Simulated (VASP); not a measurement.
Wanted: the native input for a VASP 6.6.1 run.

```
Task                   : single point
Functional             : r2SCAN
Potentials or basis    : VASP PAW PBE potentials, release 64 (Ta_pv)
Cutoff                 : 520 eV
k mesh                 : 24 × 24 × 10
Occupations            : gaussian, width 0.15 eV
Spin                   : no spin polarisation
Dipole correction      : no
Further INCAR settings : ALGO = Normal; EDIFF = 1e-06; NBANDS = 18
```

Ta:

```
Ta
1.0
     2.90037    0.00000    0.00000
    -1.45019    2.51180    0.00000
     0.00000    0.00000    5.16627
Ta
2
Cartesian
  1.4502 0.8373 3.8747
  0.0000 1.6745 1.2916
```

This isn't the form of Ta at room conditions, which is bcc.

One way to write it, as run:

POSCAR

```
Ta
1.0
    2.9003720726      0.0000000000      0.0000000000
   -1.4501860363      2.5117958953      0.0000000000
    0.0000000000      0.0000000000      5.1662740000
Ta
2
Direct
    0.6666666667      0.3333333333      0.7500000000
    0.3333333333      0.6666666667      0.2500000000
```

INCAR.step1

```
PREC     = Accurate       # precision mode
ENCUT    = 520            # plane-wave cutoff, eV
ISMEAR   = 0              # smearing method
SIGMA    = 0.15           # smearing width, eV
LREAL    = F              # projectors in reciprocal space
LASPH    = T              # aspherical terms in the spheres
NELM     = 100            # most SCF steps
NBANDS   = 18             # bands
GGA      = PE             # functional
ALGO     = Normal         # electronic algorithm
EDIFF    = 1E-4           # SCF threshold, eV
LWAVE    = T              # write WAVECAR
LCHARG   = F              # write CHGCAR
```

INCAR.step2

```
PREC     = Accurate       # precision mode
ENCUT    = 520            # plane-wave cutoff, eV
EDIFF    = 1E-6           # SCF threshold, eV
ISMEAR   = 0              # smearing method
SIGMA    = 0.15           # smearing width, eV
LREAL    = F              # projectors in reciprocal space
LASPH    = T              # aspherical terms in the spheres
NELM     = 100            # most SCF steps
ALGO     = Normal         # electronic algorithm
ISIF     = 2              # what is computed and relaxed
LWAVE    = F              # write WAVECAR
LCHARG   = F              # write CHGCAR
METAGGA  = R2SCAN         # meta-GGA
LMIXTAU  = T            
NBANDS   = 18             # bands
ISTART   = 1
```

KPOINTS

```
regular mesh
0
Gamma
  24 24 10
```

Potentials or basis: VASP PAW PBE potentials, release 64 (Ta_pv).

Run with:

```bash
$ cat potpaw_PBE.64/Ta_pv/POTCAR > POTCAR
$ cp INCAR.step1 INCAR
$ mpirun -np 1 vasp_std > vasp.out
$ cp INCAR.step2 INCAR
$ mpirun -np 1 vasp_std > vasp.out
```

It gave:

* Pressure: -2.8 GPa
* Band gap on the k mesh: zero (bands 11 and 12 overlap by 2.18 eV)

Caveat: the PAW data sets were made with another functional, which shifts forces and pressure a little; spin-orbit coupling is left out, which moves the levels of the heavy elements.

It took 4.6 min on 1 thread of Intel(R) Xeon(R) 6975P-C (Granite Rapids) (shared host), peak memory 0.33 GiB.
